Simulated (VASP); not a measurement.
Input of a VASP 6.6.1 run:

The input INCAR:

```
PREC = Accurate ; ENCUT = 520
EDIFF = 1E-6 ; ISMEAR = -1
SIGMA = 0.01 ; LREAL = Auto
LASPH = True ; NELM = 120
ALGO = Normal ; ISIF = 2
LWAVE = False ; LCHARG = False
GGA = PE ; NBANDS = 88
GGA_COMPAT = False
```

Contents of KPOINTS:

```
regular mesh
0
Gamma
  1 1 1
```

File POSCAR:

```
Si15SnC15
1.0
    6.1879230300      0.0000000600      0.0000000000
   -3.0939615600      5.3588985100      0.0000000000
    0.0000000000      0.0000000000     10.1287833600
Si Sn C
15 1 15
Direct
    0.3353250749      0.1719991484      0.9403769102
    0.0069701089      0.0149344123      0.7062639950
   -0.0039731294     -0.0069368733      0.1836046773
    0.3356742989      0.6723654074      0.9384303783
    0.2131727288      0.7884288123      0.4213021296
    0.0027747183      0.5130179261      0.6911398685
   -0.0020092835      0.4956311442      0.1863842806
    0.8356768532      0.1719998892      0.9403839199
    0.6733755218      0.3477651156      0.4418373699
    0.5063756428      0.0137511411      0.6901876318
    0.5000398593      0.0010860385      0.1862685708
    0.8351854091      0.6713625838      0.9390314376
    0.5742610938      0.7884385117      0.4212963046
    0.5092461540      0.5130222124      0.6911357220
    0.4966295940      0.4956359904      0.1863806277
    0.1272595329      0.2555513955      0.4519168628
    0.3400625916      0.1791916712      0.7523803925
    0.1606617108      0.3223289240      0.2311342751
   -0.0000285193      0.0009348936     -0.0030902033
    0.3382267569      0.6774519004      0.7481494796
    0.1651665998      0.8288830217      0.2430152677
   -0.0114846801      0.5075149297      0.5077745093
    0.0021030675      0.5047488761     -0.0025664484
    0.8381229791      0.1791804693      0.7523807874
    0.6670703099      0.3351595401      0.2507352472
    0.5117067182      0.0244427039      0.5053006682
    0.5021716023      0.0053466155     -0.0011567036
    0.8409772661      0.6829498530      0.7513802724
    0.6627074688      0.8288845090      0.2430100351
    0.5179945938      0.5075197755      0.5077724360
    0.5016388583      0.5047501767     -0.0025713848
```

Potentials or basis: VASP PAW PBE potentials, release 64 (Si, Sn_d, C).

The run is started by

```bash
$ cat potpaw_PBE.64/Si/POTCAR potpaw_PBE.64/Sn_d/POTCAR potpaw_PBE.64/C/POTCAR > POTCAR
$ mpirun -np 1 vasp_gam > vasp.out
```

(1) Predict the largest force.

(2) Predict the pressure.

(3) Predict the band gap on the k mesh.

## Answers

(1) 0.022 eV/Å.

(2) 9.2 GPa.

(3) 0.71 eV.

Caveat: the k points lie up to 1.17 Å⁻¹ apart; spin-orbit coupling is left out, which moves the levels of the heavy elements.

The PBE single point behind this (31 atoms in its input) took 2.3 min of wall time on one MPI rank of Intel Xeon 8259CL. The host was shared with other jobs.
